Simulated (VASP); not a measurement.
Set up this calculation in VASP 6.6.1, as the native input.

```yaml
Task: single point
Functional: PBE
Potentials_or_basis: VASP PAW PBE potentials, release 64 (Co, Si, As)
Cutoff: 520 eV
k_mesh: 2 × 2 × 2
Occupations: methfessel-paxton, width 0.1 eV
Spin: no spin polarisation
Dipole_correction: no
Further_INCAR_settings: LREAL = Auto; ALGO = Normal; EDIFF = 1e-06; NBANDS = 118
```

The structure of Co10Si24As (a cell with a defect) lies in POSCAR:

```
Co10Si24As
1.0
    0.0000000000      5.3602887400      5.3602887400
    5.3602887400      0.0000000000      5.3602887400
    8.0404331100      8.0404331100      0.0000000000
Co Si As
10 24 1
Direct
   -0.0046524400      0.0040936300      0.0021209000
   -0.0001170300     -0.0075383600      0.3327644800
    0.0017988600      0.5009702900      0.0094979300
   -0.0073572700      0.4918598600      0.3410883600
    0.0267712500      0.5356270800      0.6849474500
    0.4993350600     -0.0032772600     -0.0005520400
    0.5013148000     -0.0050270300      0.3310733600
    0.4780976700     -0.0097090900      0.6621350200
    0.5033186000      0.4971422300     -0.0006363300
    0.4957212500      0.4950259700      0.3302811400
    0.3705651300      0.3674458000      0.2491316500
    0.1216406000      0.1292065500      0.0878240100
    0.3772904000      0.3615149400      0.5804357700
    0.1368385200      0.1136766300      0.4122094700
    0.3716041400      0.3706600600      0.9195413400
    0.1207422300      0.1439387000      0.7545267800
    0.3692191900      0.8689077400      0.2441246500
    0.1251050500      0.6255957500      0.0942572700
    0.3452697400      0.8817620700      0.5803185200
    0.1319350700      0.6278807500      0.4144350200
    0.3597341000      0.8613505600      0.9205193400
    0.1538878300      0.6442977100      0.7623197000
    0.8693605900      0.3691519000      0.2506029600
    0.6242662200      0.1249300900      0.0863767600
    0.9160243700      0.4123593900      0.6049110400
    0.6278672800      0.1229804700      0.4182394100
    0.8755695100      0.3763676400      0.9240659900
    0.5780434200      0.0887874700      0.7708278900
    0.8702128800      0.8697161500      0.2510333300
    0.6306104900      0.6198368900      0.0867438900
    0.8537816900      0.8886889800      0.5828487000
    0.6133541100      0.6398592800      0.4055971100
    0.8730742500      0.8692123900      0.9216198200
    0.6409612600      0.6288380600      0.7511776300
   -0.2381329500      0.2828999400      0.5629067400
```

One way to write it, as run:

INCAR

```
SYSTEM = Co10Si24As
PREC     = Accurate       ! precision mode
ENCUT    = 520            ! plane-wave cutoff, eV
EDIFF    = 1E-6           ! SCF threshold, eV
ISMEAR   = 1              ! smearing method
SIGMA    = 0.1            ! smearing width, eV
LREAL    = Auto         
LASPH    = .TRUE.         ! aspherical terms in the spheres
NELM     = 120            ! most SCF steps
ALGO     = Normal         ! electronic algorithm
ISIF     = 2              ! what is computed and relaxed
LWAVE    = .FALSE.        ! write WAVECAR
LCHARG   = .FALSE.        ! write CHGCAR
GGA      = PE             ! functional
NBANDS   = 118            ! bands
GGA_COMPAT= .FALSE.
```

KPOINTS

```
Automatic mesh
0
G
  2 2 2
  0 0 0
```

Potentials or basis: VASP PAW PBE potentials, release 64 (Co, Si, As).

Command:

```bash
$ cat potpaw_PBE.64/Co/POTCAR potpaw_PBE.64/Si/POTCAR potpaw_PBE.64/As/POTCAR > POTCAR
$ mpirun -np 1 vasp_std > vasp.out
```

It gave:

```yaml
Pressure: 6.6 GPa
Largest_force: 1.130 eV/Å
Band_gap_on_the_k_mesh: zero (an odd number of electrons rules out a gap without spin polarisation)
```

Caveat: the k points lie up to 0.51 Å⁻¹ apart, too coarse for converged energies and pressures of a metal; an odd number of electrons without spin polarisation forces a metal; a magnetic or distorted state may lie lower.

Wall time 31 min on 1 thread of AMD EPYC 7R43 64-Core Processor (Zen 3), on a shared host, peak memory 0.71 GiB.
